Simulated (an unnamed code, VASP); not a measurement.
**BaS in VASP and in the unnamed code**

POSCAR

```
BaS
1.0
    5.3274900364      0.0000000000      0.0000000000
   -2.6637450182      4.6137417099      0.0000000000
    0.0000000000      0.0000000000      6.3188407470
Ba S
2 2
Direct
    0.3333333333      0.6666666667     -0.0625000000
    0.6666666667      0.3333333333      0.4375000000
    0.3333333333      0.6666666667      0.4375000000
    0.6666666667      0.3333333333      0.9375000000
```

The input INCAR.step1:

```
SYSTEM = BaS
  PREC = Accurate
  ENCUT = 520
  ISMEAR = 0
  SIGMA = 0.01
  LREAL = .FALSE.
  LASPH = .TRUE.
  NELM = 60
  NBANDS = 24
  GGA = PE
  ALGO = Normal
  EDIFF = 1E-4
  LWAVE = .TRUE.
  LCHARG = .FALSE.
```

File INCAR.step2:

```
SYSTEM = BaS
  PREC = Accurate
  ENCUT = 520
  EDIFF = 1E-6
  ISMEAR = 0
  SIGMA = 0.01
  LREAL = .FALSE.
  LASPH = .TRUE.
  NELM = 60
  ALGO = Normal
  ISIF = 2
  LWAVE = .FALSE.
  LCHARG = .FALSE.
  METAGGA = R2SCAN
  LMIXTAU = .TRUE.
  NBANDS = 24
  ISTART = 1
```

KPOINTS

```
regular mesh
0
G
  6 6 4
  0 0 0
```

Input for the unnamed code:

```yaml
crystal:
  lattice:
    - [5.3274900364, 0.0, 0.0]
    - [-2.6637450182, 4.6137417099, 0.0]
    - [0.0, 0.0, 6.318840747]
  atoms:
    - { symbol: Ba, position: [0.3333333333, 0.6666666667, -0.0625] }
    - { symbol: Ba, position: [0.6666666667, 0.3333333333, 0.4375] }
    - { symbol: S, position: [0.3333333333, 0.6666666667, 0.4375] }
    - { symbol: S, position: [0.6666666667, 0.3333333333, 0.9375] }
kpoints:
  mp_grid: { grid: [6, 6, 4] }
hamiltonian:
  xc: r2scan
scf:
  occupations: { method: fixed }
  n_extra_bands: 5
output:
  forces: true
  stress: true
  eigenvalues: true
```

Alike in both runs: task single point; functional r2SCAN; k mesh 6 × 6 × 4; no spin polarisation.

|  | VASP | unnamed code |
| --- | --- | --- |
| version | VASP 6.6.1 | unnamed code |
| potentials or method | VASP PAW PBE potentials, release 64 (Ba_sv, S) | plane waves, PAW |
| plane-wave cutoff (eV) | 520 | 500 |
| occupations | gaussian, width 0.01 eV | fixed |
| valence electrons in the cell | 32 | 32 |

|  | VASP | unnamed code | unnamed code less VASP |
| --- | --- | --- | --- |
| gap on the k mesh at the Fermi level (eV) | 2.78 | 2.87 | +0.089 |
| pressure (GPa) | 1.6 | 1.1 | -0.50 |
| traceless stress, the component that is largest in VASP (GPa) | 0.22 | 0.13 | -0.088 |

VASP's potentials were made for PBE, not for r2SCAN.

Spin-orbit coupling is off throughout.

Run times:

- unnamed code: 5.4 s of wall time on 2 threads of an Arm Neoverse V1, started by `dft run input.yaml --threads 2 --pin off --max-ram 2764MiB --backend cpu --events-out ev --progress --plain --runs-dir out`.

Each time is that of a single run on a shared host, so it is rough. A time includes anything else that the run computed. The unnamed code was a development build.
